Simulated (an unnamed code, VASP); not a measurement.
# Two plane-wave programs on Co

```
Co
1.0
     4.55005    0.00000    0.00000
     2.27503    3.94046    0.00000
     2.27503    1.31349    3.71510
Co
6
Cartesian
  2.2750 1.3135 0.9288
  0.0000 0.0000 0.0000
  4.5501 2.6270 0.4644
  4.5501 1.3135 2.3219
  3.4125 3.2837 2.3219
  5.6876 3.2837 2.3219
```

Alike in both runs: task single point; functional BLYP; k mesh 6 × 6 × 6; occupations fermi-dirac, width 0.05 eV; collinear spin.

```csv
,VASP,unnamed code
version,VASP 6.6.1,unnamed code
potentials or method,"VASP PAW PBE potentials, release 64 (Co), cutoff 520 eV","plane waves, PAW"
valence electrons in the cell,54,102
```

```csv
,VASP,unnamed code,unnamed code less VASP
pressure (GPa),14.6,15.4,+0.72
net moment per atom (μB),1.59,1.61,+0.024
size of the moment on the site where the two differ most (μB),1.57,1.66,+0.081
```

VASP's potentials were made for PBE, not for BLYP. Site moments also hang on the region over which each program counts them. VASP's potentials hold 54 valence electrons a cell and the unnamed code's 102, so a difference there can come from the potentials and not from the codes.
